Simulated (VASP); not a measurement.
Wanted: the native input for a VASP 6.6.1 run.

- Task: relaxation of cell and atoms
- Functional: PBE
- Potentials or basis: VASP PAW PBE potentials, release 64 (In_d, Si, S)
- Cutoff: 500 eV
- k mesh: 4 × 4 × 3
- Occupations: gaussian, width 0.15 eV
- Spin: no spin polarisation
- Dipole correction: no
- Further INCAR settings: ALGO = Normal; EDIFF = 1e-07; IBRION = 2; EDIFFG = -0.08; NSW = 36; ISIF = 3

The structure of In2SiS lies in POSCAR:

```
In2SiS
1.0
    3.1981277700      0.0000000000      0.0000000000
    0.0000000000      3.8154035700      0.0000000000
    0.0000000000      0.0000000000      6.2249079900
In Si S
2 1 1
Direct
    0.5000000000      0.0000000000      0.2469999900
    0.5000000000      0.0000000000      0.7530000100
    0.0000000000      0.0000000000      0.0000000000
    0.0000000000      0.5000000000      0.5000000000
```

The cell was generated, and may not be a known phase.

These files were run (other wordings do the same):

INCAR

```
SYSTEM = In2SiS
  PREC = Accurate
  ENCUT = 500
  EDIFF = 1E-7
  ISMEAR = 0
  SIGMA = 0.15
  LREAL = .False.
  LASPH = .True.
  NELM = 120
  ALGO = Normal
  ISIF = 3
  LWAVE = .False.
  LCHARG = .False.
  GGA = PE
  IBRION = 2
  NSW = 36
  EDIFFG = -0.08
  GGA_COMPAT = .False.
  NELMIN = 4
```

KPOINTS

```
regular mesh
0
Gamma
  4 4 3
  0 0 0
```

Potentials or basis: VASP PAW PBE potentials, release 64 (In_d, Si, S).

Run with:

```console
$ cat potpaw_PBE.64/In_d/POTCAR potpaw_PBE.64/Si/POTCAR potpaw_PBE.64/S/POTCAR > POTCAR
$ mpirun -np 1 vasp_std > vasp.out
```

Results of the run:

```json
{"Relaxed volume": "23.47 Å³/atom", "Relaxed cell": "a = 3.573 Å, b = 3.607 Å, c = 7.285 Å, α = 90.00°, β = 90.00°, γ = 90.00°", "Space group after relaxing (to 0.1 Å)": "Pmmm (No. 47)", "Energy gained by relaxing": "1083.4 meV/atom", "Ionic steps": "10", "Pressure after relaxing": "-0.1 GPa", "Largest force after relaxing": "0.051 eV/Å", "Band gap on the k mesh": "zero (bands 18 and 19 overlap by 3.57 eV)"}
```

Caveat: the k points lie up to 0.44 Å⁻¹ apart in the final cell, too coarse for converged energies and pressures of a metal; the volume moved by over 15 % at a fixed basis, so the end points are rough; spin-orbit coupling is left out, which moves the levels of the heavy elements; the relaxation stopped at a loose force limit of 0.08 eV/Å, so its end isn't a converged minimum.

Run time: 4.5 min on 1 thread of Intel(R) Xeon(R) Processor (Emerald Rapids), on a shared host, peak memory 0.19 GiB.
